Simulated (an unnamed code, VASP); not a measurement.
InSb3: VASP beside the unnamed code

```
In Sb
1.0
     0.00000    3.72792    3.61608
     3.72792    0.00000    3.61608
     3.72792    3.72792    0.00000
In Sb
1 3
Cartesian
  0.0000 0.0000 0.0000
  1.8640 1.8640 1.8080
  5.5919 5.5919 5.4241
  3.7279 3.7279 3.6161
```

Change from the starting cell: strain -0.0300 x Voigt [0, 0, 1, 0, 0, 0], atoms carried along.

Alike in both runs: task single point; functional PBE; dispersion D3(BJ); k mesh 12 × 12 × 12; occupations gaussian, width 0.15 eV; no spin polarisation.

|  | VASP | unnamed code |
| --- | --- | --- |
| version | VASP 6.6.1 | unnamed code |
| potentials or method | VASP PAW PBE potentials, release 64 (In_d, Sb) | scalar-relativistic, plane waves, PAW |
| plane-wave cutoff (eV) | 520 | 420 |
| valence electrons in the cell | 28 | 58 |

```csv
,VASP,unnamed code,unnamed code less VASP
gap on the k mesh at the Fermi level (eV),none,none,-
pressure (GPa),2.2,2.2,+0.08
"traceless stress, the component that is largest in VASP (GPa)",0.26,0.26,-0.001
```

A gap of «none» marks a metal or a gap that the smearing closes. VASP's potentials hold 28 valence electrons a cell and the unnamed code's 58, so a difference there can come from the potentials and not from the codes.

Neither program's run includes spin-orbit coupling.

How long it took:

|  | VASP | unnamed code |
| --- | --- | --- |
| wall time | not given | 23 s |
| run on | 1 core | 1 thread |
| processor | Intel Xeon Platinum 8259CL (Skylake/Cascade Lake) | Arm Neoverse V2 |
| launch command | `mpirun -np 1 vasp_std > vasp.out` | `dft run input.yaml --threads 1 --pin off --max-ram 2560MiB --backend cpu --events-out ev --progress --plain --runs-dir out` |

Each run was timed once on a shared host, so it is rough. A run may also have computed things that aren't shown. The unnamed code was a development build. These times show the scale of the cost.
